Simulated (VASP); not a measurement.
Crystal: CO2.

```xyz
6
Lattice="2.6359 -2.3874 0.0000 2.6359 2.3874 0.0000 0.0000 0.0000 6.5872" Properties=species:S:1:pos:R:3 pbc="T T T"
O     2.6359    0.9239    4.0060
O     2.6359   -0.9239    2.5811
O     2.6359    1.4635    0.7124
O     2.6359   -1.4635    5.8747
C     2.6359    0.0000    3.2936
C     0.0000    0.0000    0.0000
```

```yaml
Program: VASP 6.6.1
Task: relaxation of cell and atoms
Functional: PBE
Potentials_or_basis: VASP PAW PBE potentials, release 64 (O, C)
Cutoff: 600 eV
k_mesh: 8 × 8 × 4
Occupations: fermi-dirac, width 0.05 eV
Spin: no spin polarisation
```

At the start: pressure 4.0 GPa; volume 13.82 Å³/atom.

Question: How do energy, volume and symmetry change on relaxing?

Answer: Over 24 steps the energy falls by 18.6 meV/atom and the volume is 17.36 Å³/atom (+25.6 %); space group Cmce (No. 64, to 0.1 Å) before and after.

The path:
| step | energy change (eV) | largest force (eV/Å) | pressure (GPa) | volume (Å³) |
| --- | --- | --- | --- | --- |
| 1 | 0.0000 | 0.7588 | 4.04 | 82.91 |
| 2 | 0.5165 | 4.7557 | -12.70 | 87.15 |
| 3 | -0.0161 | 0.2484 | 1.00 | 83.50 |
| 4 | -0.0161 | 0.1868 | 1.19 | 83.46 |
| 5 | -0.0300 | 0.1751 | 1.03 | 84.79 |
| 6 | -0.0632 | 0.1253 | 0.71 | 88.84 |
| 7 | -0.1010 | 0.0346 | 0.49 | 97.33 |
| 8 | -0.0841 | 0.6039 | 0.76 | 115.83 |
| 9 | -0.1075 | 0.3650 | 0.93 | 103.80 |
| 10 | -0.1050 | 0.5178 | -1.25 | 106.02 |
| 11 | -0.1103 | 0.0137 | -0.01 | 104.72 |
| 12 | -0.1103 | 0.0089 | 0.01 | 104.71 |
| 13 | -0.1104 | 0.0088 | 0.01 | 104.70 |
| 14 | -0.1105 | 0.0086 | 0.02 | 104.67 |
| 15 | -0.1106 | 0.0084 | 0.02 | 104.63 |
| 16 | -0.1109 | 0.0088 | 0.01 | 104.53 |
| 17 | -0.1113 | 0.0157 | 0.00 | 104.33 |
| 18 | -0.1116 | 0.0475 | -0.05 | 103.93 |
| 19 | -0.1116 | 0.0087 | 0.04 | 103.90 |
| 20 | -0.1116 | 0.0036 | 0.06 | 103.89 |
| 21 | -0.1116 | 0.0036 | 0.06 | 103.90 |
| 22 | -0.1116 | 0.0040 | 0.05 | 103.94 |
| 23 | -0.1117 | 0.0048 | 0.05 | 104.00 |
| 24 | -0.1118 | 0.0064 | 0.04 | 104.13 |

Final structure:
```xyz
6
Lattice="2.8960 -2.5876 0.0000 2.8960 2.5876 0.0000 0.0000 0.0000 6.9482" Properties=species:S:1:pos:R:3 pbc="T T T"
O     2.8960    0.9488    4.1683
O     2.8960   -0.9488    2.7798
O     2.8960    1.6388    0.6942
O     2.8960   -1.6388    6.2539
C     2.8960    0.0000    3.4741
C     0.0000    0.0000    0.0000
```

Caveat: the volume moved by over 15 % at a fixed basis, so the end points are rough; this functional lacks dispersion, which holds the molecules together, so the pressure and a relaxed volume are unreliable.

The PBE cell relaxation behind this (6 atoms in its input) took 13 min of wall time on one MPI rank of Intel Xeon Platinum 8488C (Sapphire Rapids). The command was `mpirun -np 1 vasp_std > vasp.out`. The host was shared with other jobs.
